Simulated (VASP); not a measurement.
# Fe (Im-3m) in VASP: notebook

Runs on Fe. Level: PBE. Tasks: single point.

All numbers are computed with VASP 6.6.1; they aren't measurements. Logs are shortened: lines on timing, memory, paths and dates and some standing lists are left out, and cuts for length are marked.

## (1) The cell of the first run

It takes space group Im-3m (No. 229, cubic). The conventional cell has a = 2.703 Å, b = 2.703 Å, c = 2.703 Å, α = 90.00°, β = 90.00°, γ = 90.00°. Within 3.1 Å of Fe (site symmetry m-3m) lie 14 Fe at 2.34 to 2.70 Å.

## (2) Single point, PBE

The input, INCAR:

```
PREC     = Accurate       # precision mode
ENCUT    = 520            # plane-wave cutoff, eV
EDIFF    = 1E-7           # SCF threshold, eV
ISMEAR   = -1             # smearing method
SIGMA    = 0.06122561905347299 # smearing width, eV
LREAL    = False          # projectors in reciprocal space
LASPH    = True           # aspherical terms in the spheres
NELM     = 80             # most SCF steps
ALGO     = Normal         # electronic algorithm
ISIF     = 2              # what is computed and relaxed
LWAVE    = False          # write WAVECAR
LCHARG   = False          # write CHGCAR
GGA      = PE             # functional
NBANDS   = 10             # bands
```

The input, KPOINTS:

```
Automatic mesh
0
Gamma
  19 19 19
```

The input, POSCAR:

```
Fe
1.0
   -1.3515774847      1.3515774847      1.3515774847
    1.3515774847     -1.3515774847      1.3515774847
    1.3515774847      1.3515774847     -1.3515774847
Fe
1
Direct
    0.0000000000      0.0000000000      0.0000000000
```

Potentials or basis: VASP PAW PBE potentials, release 64 (Fe).

On the command line:

```sh
> cat potpaw_PBE.64/Fe/POTCAR > POTCAR
> mpirun -np 1 vasp_std > vasp.out
```

OUTCAR:

```text
PREC = Accurate
   ENCUT = 520
   EDIFF = 1E-7
   ISMEAR = -1
   LREAL = False
   LASPH = True
   NELM = 80
   ISIF = 2
   GGA = PE

 ion  position               nearest neighbor table
   1  0.000  0.000  0.000-

  LATTYP: Found a body centered cubic cell.
 ALAT       =     2.7031549694

  Lattice vectors:

 A1 = (  -1.3515774847,   1.3515774847,   1.3515774847)
 A2 = (   1.3515774847,  -1.3515774847,   1.3515774847)
 A3 = (   1.3515774847,   1.3515774847,  -1.3515774847)

Analysis of symmetry for initial positions (statically):
=====================================================================
 Subroutine PRICEL returns:
 Original cell was already a primitive cell.

 Routine SETGRP: Setting up the symmetry group for a
 body centered cubic supercell.

 Subroutine GETGRP returns: Found 48 space group operations
 (whereof 48 operations were pure point group operations)
 out of a pool of 48 trial point group operations.

The static configuration has the point symmetry O_h .

Analysis of symmetry for dynamics (positions and initial velocities):
=====================================================================
 Subroutine PRICEL returns:
 Original cell was already a primitive cell.

 Routine SETGRP: Setting up the symmetry group for a
 body centered cubic supercell.

 Subroutine GETGRP returns: Found 48 space group operations
 (whereof 48 operations were pure point group operations)
 out of a pool of 48 trial point group operations.

The dynamic configuration has the point symmetry O_h .

 Subroutine INISYM returns: Found 48 space group operations
 (whereof 48 operations are pure point group operations),
 and found     1 'primitive' translations

----------------------------------------------------------------------------------------

                                     Primitive cell

  volume of cell :       9.8760

  direct lattice vectors                    reciprocal lattice vectors
    -1.351577485  1.351577485  1.351577485     0.000000000  0.369938095  0.369938095
     1.351577485 -1.351577485  1.351577485     0.369938095  0.000000000  0.369938095
     1.351577485  1.351577485 -1.351577485     0.369938095  0.369938095  0.000000000

  length of vectors
     2.341000874  2.341000874  2.341000874     0.523171471  0.523171471  0.523171471

  position of ions in fractional coordinates (direct lattice)
     0.000000000  0.000000000  0.000000000

  ion indices of the primitive-cell ions
   primitive index   ion index
                 1           1

----------------------------------------------------------------------------------------

 KPOINTS: Automatic mesh

Automatic generation of k-mesh.
 Grid dimensions read from file:
 generate k-points for:   19   19   19

 Generating k-lattice:

  Cartesian coordinates                     Fractional coordinates (reciprocal lattice)
     0.000000000  0.019470426  0.019470426     0.052631579  0.000000000  0.000000000
     0.019470426  0.000000000  0.019470426     0.000000000  0.052631579  0.000000000
     0.019470426  0.019470426  0.000000000     0.000000000  0.000000000  0.052631579

  Length of vectors
     0.027535341  0.027535341  0.027535341

  Shift w.r.t. Gamma in fractional coordinates (k-lattice)
     0.000000000  0.000000000  0.000000000

 Subroutine IBZKPT returns following result:
 ===========================================

 Found    220 irreducible k-points:

 Following reciprocal coordinates:
            Coordinates               Weight
  0.000000  0.000000  0.000000      1.000000
  0.052632  0.000000  0.000000     12.000000
  0.105263  0.000000  0.000000     12.000000
  0.157895  0.000000  0.000000     12.000000
  0.210526  0.000000  0.000000     12.000000
  0.263158  0.000000  0.000000     12.000000
[... 16 lines left out ...]
  0.263158  0.105263  0.000000     48.000000
  0.315789  0.105263 -0.000000     48.000000
 [... further k-points ...]
   k-points           NKPTS =    220   k-points in BZ     NKDIM =    220   number of bands    NBANDS=     10
   number of dos      NEDOS =    301   number of ions     NIONS =      1
   total plane-waves  NPLWV =   5832
   dimension x,y,z NGX =    18 NGY =   18 NGZ =   18
   dimension x,y,z NGXF=    36 NGYF=   36 NGZF=   36
   ions per type =               1
   NGX,Y,Z   is equivalent  to a cutoff of  12.78, 12.78, 12.78 a.u.
   NGXF,Y,Z  is equivalent  to a cutoff of  25.57, 25.57, 25.57 a.u.
 SYSTEM =  unknown system
   PREC   = accura    normal or accurate (medium, high low for compatibility)
   ISTART =      0    job   : 0-new  1-cont  2-samecut
   ICHARG =      2    charge: 1-file 2-atom 10-const
   ISPIN  =      1    spin polarized calculation?
   LNONCOLLINEAR =      F non collinear calculations
   LSORBIT =      F    spin-orbit coupling
   LASPH  =      T    aspherical Exc in radial PAW
   ENCUT  =  520.0 eV  38.22 Ry    6.18 a.u.   4.35  4.35  4.35*2*pi/ulx,y,z
   NELM   =     80;   NELMIN=  2; NELMDL= -5     # of ELM steps
   EDIFF  = 0.1E-06   stopping-criterion for ELM
   LREAL  =      F    real-space projection
   EDIFFG = 0.1E-05   stopping-criterion for IOM
   NSW    =      0    number of steps for IOM
   IBRION =     -1    ionic relax: 0-MD 1-quasi-New 2-CG
   NFREE  =      0    steps in history (QN), initial steepest desc. (CG)
   ISIF   =      2    stress and relaxation
   ISYM   =      2    0-nonsym 1-usesym 2-fastsym
   POTIM  = 0.5000    time-step for ionic-motion
   TEBEG  =    0.0;   TEEND  =   0.0 temperature during run
   PSTRESS=    0.0 pullay stress
   NELECT =       8.0000    total number of electrons
   NUPDOWN=      -1.0000    fix difference up-down
   EMIN   =  10.00;   EMAX   =-10.00  energy-range for DOS
   EFERMI =   0.00;   METHOD = LEGACY
   ISMEAR =    -1;   SIGMA  =   0.06  broadening in eV -4-tet -1-fermi 0-gaus
   EFERMI_NEDOS =   21; number of points for ismear=-14 and -15
   IALGO  =     38    algorithm
   IMIX   =      4    mixing-type and parameters
     AMIX     =   0.40;   BMIX     =  1.00
     AMIX_MAG =   1.60;   BMIX_MAG =  1.00
  volume/ion in A,a.u.               =       9.88        66.65
  Fermi-wavevector in a.u.,A,eV,Ry     =   1.526080  2.883872 31.686870  2.328919
  Thomas-Fermi vector in A             =   2.634162
   LORBIT       =      0    0 simple, 1 ext, 2 COOP (PROOUT), +10 PAW based schemes
   GGA     = PE    functional components
   LHFCALC =     F    Hartree Fock is set to
   AEXX    =    0.0000 exact exchange contribution
   IVDW    =     0    specifies the selected vdW correction
   LEPSILON=     F    determine dielectric tensor
   LRPA    =     F    only Hartree local field effects (RPA)
 non-spin polarized calculation
  energy-cutoff  :      520.00
  volume of cell :        9.88
 maximum number of plane-waves:       276
 NGX is ok and might be reduce to    18
   NGX =  9   NGY =  9   NGZ =  9

 number of electron       8.0000001 magnetization

 Free energy of the ion-electron system (eV)
  ---------------------------------------------------
  ext. energy  EPLUGINS =         0.00000000
  ---------------------------------------------------
  free energy    TOTEN  =        -7.75196313 eV

  energy without entropy =       -7.71458331  energy(sigma->0) =       -7.73327322

 E-fermi :   7.4369     XC(G=0): -13.9706

 val. band max:        7.4360186815   @ k =   0.3684   0.2632   0.0000
 cond. band min:       7.4414068145   @ k =   0.2105   0.0000   0.0000
 fundamental gap:      0.0053881330
 Fermi energy:         7.4369395157

 k-point     1 :       0.0000    0.0000    0.0000
  band No.  band energies     occupation
      1      -1.8239      2.00000
      2       5.4807      2.00000
      3       5.4807      2.00000
      4       5.4807      2.00000
      5       7.3744      1.47043
      6       7.3744      1.47042
      7      33.6989      0.00000
      8      33.6989      0.00000
      9      33.6989      0.00000
     10      39.9273      0.00000

 k-point     2 :       0.0526    0.0000    0.0000
  band No.  band energies     occupation
      1      -1.6949      2.00000
      2       5.4386      2.00000
      3       5.4759      2.00000
      4       5.5586      2.00000
      5       7.3292      1.70653
      6       7.3778      1.44882
      7      33.0284      0.00000
      8      33.5679      0.00000
      9      33.6775      0.00000
     10      39.5548      0.00000

 k-point     3 :       0.1053    0.0000    0.0000
  band No.  band energies     occupation
      1      -1.3159      2.00000
      2       5.3182      2.00000
      3       5.4513      2.00000
      4       5.7874      2.00000
      5       7.2186      1.94505
      6       7.3887      1.37462
      7      31.4016      0.00000
      8      33.0852      0.00000
      9      33.6210      0.00000
     10      39.1272      0.00000

 k-point     4 :       0.1579    0.0000    0.0000
  band No.  band energies     occupation
      1      -0.7130      2.00000
      2       5.1356      2.00000
      3       5.3859      2.00000
      4       6.1517      2.00000
      5       7.1075      1.99083
      6       7.4093      1.22172
      7      29.2799      0.00000
      8      32.1843      0.00000
      9      33.5459      0.00000
     10      37.8632      0.00000

 k-point     5 :       0.2105    0.0000    0.0000
  band No.  band energies     occupation
      1       0.0587      2.00000
      2       4.9142      2.00000
      3       5.2883      2.00000
      4       6.6256      2.00000
      5       7.0607      1.99572
      6       7.4414      0.96353
      7      26.9077      0.00000
      8      31.0317      0.00000
      9      33.4684      0.00000
     10      36.0161      0.00000

 k-point     6 :       0.2632    0.0000    0.0000
  band No.  band energies     occupation
      1       0.8913      2.00000
      2       4.6801      2.00000
      3       5.2569      2.00000
      4       7.0953      1.99249
      5       7.1706      1.97451
      6       7.4846      0.62898
      7      24.4475      0.00000
      8      29.8488      0.00000
      9      33.3989      0.00000
     10      34.3145      0.00000
[... 183 lines left out ...]
 k-point    21 :       0.1579    0.1053    0.0000
  band No.  band energies     occupation
      1       0.3884      2.00000
      2       4.9217      2.00000
      3       5.0574      2.00000
      4       6.9237      1.99954
      5       6.9579      1.99920
      6       7.5405      0.31116
      7      26.9387      0.00000
      8      28.9042      0.00000
      9      33.9896      0.00000
     10      34.6577      0.00000

 k-point    22 :       0.2105    0.1053   -0.0000
  band No.  band energies     occupation
      1       1.2061      2.00000
      2       4.6877      2.00000
      3       4.9770      2.00000
      4       6.9710      1.99901
      5       7.4882      0.60437
      6       7.6589      0.05189
      7      24.6009      0.00000
      8      27.8001      0.00000
      9      32.5182      0.00000
     10      34.6612      0.00000

 k-point    23 :       0.2632    0.1053    0.0000
  band No.  band energies     occupation
      1       1.9048      2.00000
      2       4.4711      2.00000
      3       5.0936      2.00000
      4       7.0681      1.99517
      5       7.6474      0.06230
      6       8.2345      0.00000
      7      22.2076      0.00000
      8      26.8814      0.00000
      9      31.2320      0.00000
     10      34.6424      0.00000

 k-point    24 :       0.3158    0.1053   -0.0000
  band No.  band energies     occupation
      1       2.2915      2.00000
      2       4.2977      2.00000
      3       5.5196      2.00000
      4       7.1963      1.96146
      5       7.7379      0.01455
      6       8.9368      0.00000
      7      19.9488      0.00000
      8      26.1454      0.00000
      9      30.1958      0.00000
     10      34.6118      0.00000

 [... further k-points ...]
[... 5 lines left out ...]
  --------------------------------------------------------------------------------------
  -------------------------------------------------------------------------------------
  Total        1.1232552      1.1232552      1.1232552      0.0000000     -0.0000000     -0.0000000
  in kB      182.2242594    182.2242594    182.2242594      0.0000000     -0.0000000     -0.0000000
  external PRESSURE =     182.2242594 kB  Pullay stress =       0.0000000 kB

 VOLUME and BASIS-vectors are now :
 -----------------------------------------------------------------------------
  energy-cutoff  :      520.00
  volume of cell :        9.88
      direct lattice vectors                 reciprocal lattice vectors
    -1.351577485  1.351577485  1.351577485     0.000000000  0.369938095  0.369938095
     1.351577485 -1.351577485  1.351577485     0.369938095  0.000000000  0.369938095
     1.351577485  1.351577485 -1.351577485     0.369938095  0.369938095  0.000000000

 POSITION                                       TOTAL-FORCE (eV/Angst)
 -----------------------------------------------------------------------------------
      0.00000      0.00000      0.00000         0.000000     -0.000000     -0.000000
 -----------------------------------------------------------------------------------
    total drift:                                0.000000      0.000000     -0.000000

  FREE ENERGIE OF THE ION-ELECTRON SYSTEM (eV)
  ---------------------------------------------------
  free  energy   TOTEN  =        -7.7519631311 eV

  energy  without entropy=       -7.7145833133  energy(sigma->0) =       -7.73327322
```

Wall time 22 s (1 thread of Intel Xeon Platinum 8259CL at 2.50GHz (Skylake/Cascade Lake), shared host); peak memory 0.14 GiB.

What came out:

```yaml
Free_energy: -7.7520 eV
Pressure: 18.2 GPa
Band_gap_on_the_k_mesh: zero (band 4 reaches 8.50 eV, above the bottom of band 5 at 6.17 eV)
```

Caveat: the run has no spin polarisation.

## (3) Single point, PBE

This run uses another cell than the first one, of 10.09 Å³/atom, 1.021 times its volume.

The input, INCAR:

```
  PREC = Accurate
  ENCUT = 520
  EDIFF = 1E-6
  ISMEAR = -1
  SIGMA = 0.06122561905347299
  LREAL = F
  LASPH = T
  NELM = 100
  ALGO = Normal
  ISIF = 2
  LWAVE = F
  LCHARG = T
  GGA = PE
  LELF = T
  LVHAR = T
  NBANDS = 10
```

KPOINTS is that of step 2.

The input, POSCAR:

```
Fe
1.0
   -1.3610959496      1.3610959496      1.3610959496
    1.3610959496     -1.3610959496      1.3610959496
    1.3610959496      1.3610959496     -1.3610959496
Fe
1
Direct
    0.0000000000      0.0000000000      0.0000000000
```

Potentials or basis: VASP PAW PBE potentials, release 64 (Fe).

On the command line:

```sh
> cat potpaw_PBE.64/Fe/POTCAR > POTCAR
> mpirun -np 1 vasp_std > vasp.out
```

Wall time 34 s (1 thread of Intel Xeon Platinum 8259CL at 2.50GHz (Skylake/Cascade Lake), shared host); peak memory 0.13 GiB.

It converged, with:

```yaml
Free_energy: -7.7712 eV
Pressure: 11.2 GPa
Band_gap_on_the_k_mesh: zero (band 4 reaches 8.22 eV, above the bottom of band 5 at 5.97 eV)
```

Levels at points of the mesh, in eV from the Fermi level:
```
           k point  band 1  band 2  band 3  band 4  band 5  band 6  band 7  band 8
(0.00, 0.00, 0.00)   -9.13   -1.90   -1.90   -1.90   -0.06   -0.06   26.05   26.05
```

Caveat: the run has no spin polarisation. Spin polarisation is off, so any magnetic state and its effect on volume and gap are missing.

[end of part 1 of 2]
